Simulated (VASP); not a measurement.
Input of a VASP 6.6.1 run:

The input INCAR:

```
PREC = Accurate ; ENCUT = 600
EDIFF = 1E-6 ; ISMEAR = 0
SIGMA = 0.1 ; LREAL = F
LASPH = T ; NELM = 120
ALGO = Normal ; ISIF = 2
LWAVE = F ; LCHARG = T
GGA = PE ; LELF = T
LVHAR = T ; NBANDS = 32
GGA_COMPAT = F
```

The input KPOINTS:

```
regular mesh
0
Gamma
  6 6 6
```

File POSCAR:

```
Hf3NbO
1.0
    2.7834990696      1.6070539388      4.5863293569
   -2.7834990696      1.6070539388      4.5863293569
    0.0000000000     -3.2141078725      4.5863293586
Hf Nb O
3 1 1
Direct
    0.5000000000      0.5000000000      0.0000000000
    0.0000000000      0.5000000000      0.5000000000
    0.5000000000      0.0000000000      0.5000000000
    0.5000000000      0.5000000000      0.5000000000
    0.0000000000      0.0000000000      0.0000000000
```

Potentials or basis: VASP PAW PBE potentials, release 64 (Hf_pv, Nb_sv, O).

Launch:

```bash
$ cat potpaw_PBE.64/Hf_pv/POTCAR potpaw_PBE.64/Nb_sv/POTCAR potpaw_PBE.64/O/POTCAR > POTCAR
$ mpirun -np 1 vasp_std > vasp.out
```

Task: Predict the pressure.

Result: -0.4 GPa.

Task: What does it give for the band gap on the k mesh?

Result: Zero (an odd number of electrons rules out a gap without spin polarisation).

Caveat: spin-orbit coupling is left out, which moves the levels of the heavy elements.

The PBE single point behind this (5 atoms in its input) took 4.6 min (wall time) on one MPI rank of virtual AMD Turin. The host was shared with other jobs.
